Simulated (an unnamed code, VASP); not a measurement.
**TiO2: VASP beside the unnamed code**

```
Ti O
1.0
    -1.88890    1.88890    4.79172
     1.88890   -1.88890    4.79172
     1.88890    1.88890   -4.79172
Ti O
2 4
Direct
  0.00000 0.00000 0.00000
  0.75000 0.25000 0.50000
  0.20729 0.20729 0.00000
  0.95729 0.45729 0.50000
  0.54271 0.04271 0.50000
  0.79271 0.79271 0.00000
```

Alike in both runs: task single point; functional PBE; k mesh 10 × 10 × 10; no spin polarisation.

```csv
,VASP,unnamed code
version,VASP 6.6.1,unnamed code
potentials or method,"VASP PAW PBE potentials, release 64 (Ti_sv, O)","plane waves, PAW"
plane-wave cutoff (eV),520,420
occupations,"gaussian, width 0.01 eV",fixed
valence electrons in the cell,48,48
```

```tsv
	VASP	unnamed code	unnamed code less VASP
gap on the k mesh at the Fermi level (eV)	2.14	2.16	+0.024
pressure (GPa)	5.4	4.7	-0.72
traceless stress, the component that is largest in VASP (GPa)	0.33	0.29	-0.043
rms of the force components (eV/Å)	0.050	0.041	-0.0096
```

Atom by atom the forces differ by 0.010 eV/Å (rms over components).

Run times:

|  | VASP | unnamed code |
| --- | --- | --- |
| wall time | not given | 8.4 s |
| run on | 1 core | 2 threads |
| processor | Intel Xeon 8259CL | Arm Neoverse V1 |
| launch command | `mpirun -np 1 vasp_std > vasp.out` | `dft run input.yaml --threads 2 --pin off --max-ram 3686MiB --backend cpu --events-out ev --progress --plain --runs-dir out` |

Each run was timed once on a shared host, so it is rough. A run may also have computed things that aren't shown. The unnamed code was a development build.
